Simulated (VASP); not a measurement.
A run of VASP 6.6.1 is set up as follows.

INCAR

```
SYSTEM = MnSbBrF2
ALGO     = Normal         ! electronic algorithm
EDIFF    = 1E-6           ! SCF threshold, eV
ENCUT    = 520            ! plane-wave cutoff, eV
GGA      = PE             ! functional
ISIF     = 2              ! what is computed and relaxed
ISMEAR   = -1             ! smearing method
LASPH    = .TRUE.         ! aspherical terms in the spheres
LCHARG   = .FALSE.        ! write CHGCAR
LREAL    = .FALSE.        ! projectors in reciprocal space
LWAVE    = .FALSE.        ! write WAVECAR
NBANDS   = 50             ! bands
NELM     = 80             ! most SCF steps
PREC     = Accurate       ! precision mode
SIGMA    = 0.0767         ! smearing width, eV
```

File KPOINTS:

```
k-points
0
G
  5 5 2
  0 0 0
```

POSCAR

```
MnSbBrF2
1.0
    0.0000000000      3.6394180000      0.0000000000
    5.9866250000     -1.8197090000      0.0000000000
    0.1580930000      0.0000000000     -9.0572370000
Mn Sb F Br
2 2 4 2
Direct
    0.0000000000      0.0000000000      0.5000000000
    0.0000000000      0.0000000000      0.0000000000
    0.2910000000      0.5820000000      0.8094000000
    0.7090000000      0.4180000000      0.1906000000
    0.9240000000      0.8480000000      0.7570000000
    0.0760000000      0.1520000000      0.2430000000
    0.3600000000      0.7200000000      0.0488400000
    0.6400000000      0.2800000000      0.9511600000
    0.3660000000      0.7320000000      0.4299000000
    0.6340000000      0.2680000000      0.5701000000
```

Potentials or basis: VASP PAW PBE potentials, release 64 (Mn_pv, Sb, F, Br).

Command:

```bash
$ cat potpaw_PBE.64/Mn_pv/POTCAR potpaw_PBE.64/Sb/POTCAR potpaw_PBE.64/F/POTCAR potpaw_PBE.64/Br/POTCAR > POTCAR
$ mpirun -np 1 vasp_std > vasp.out
```

Predict the pressure.

-5.2 GPa.

What does it give for the band gap on the k mesh?

Zero (bands 39 and 40 overlap by 0.02 eV).

Predict the largest force.

1.040 eV/Å.

Forces on the atoms (eV/Å):
```
Mn   0.000  0.000  0.000
Mn   0.000  0.000  0.000
Sb  -0.200  0.000 -0.594
Sb   0.200  0.000  0.594
F    0.882  0.000  0.070
F   -0.882  0.000 -0.070
F    0.883  0.000  0.549
F   -0.883  0.000 -0.549
Br   0.820  0.000 -0.451
Br  -0.820  0.000  0.451
```

Caveat: the k points lie up to 0.36 Å⁻¹ apart; spin-orbit coupling is left out, which moves the levels of the heavy elements; the run has no spin polarisation; semilocal functionals often make such compounds metallic where correlation or magnetic order opens a gap, which also shifts bond lengths; forces of over 1 eV/Å act on the atoms, so gaps and moduli don't describe the material at rest. With open d or f shells a metallic result of PBE can be an artefact of self-interaction; +U or a hybrid may open a gap.

The PBE single point behind this (10 atoms in its input) took 3.3 min on one MPI rank of Intel Xeon Platinum 8488C (Sapphire Rapids). The host was shared with other jobs.
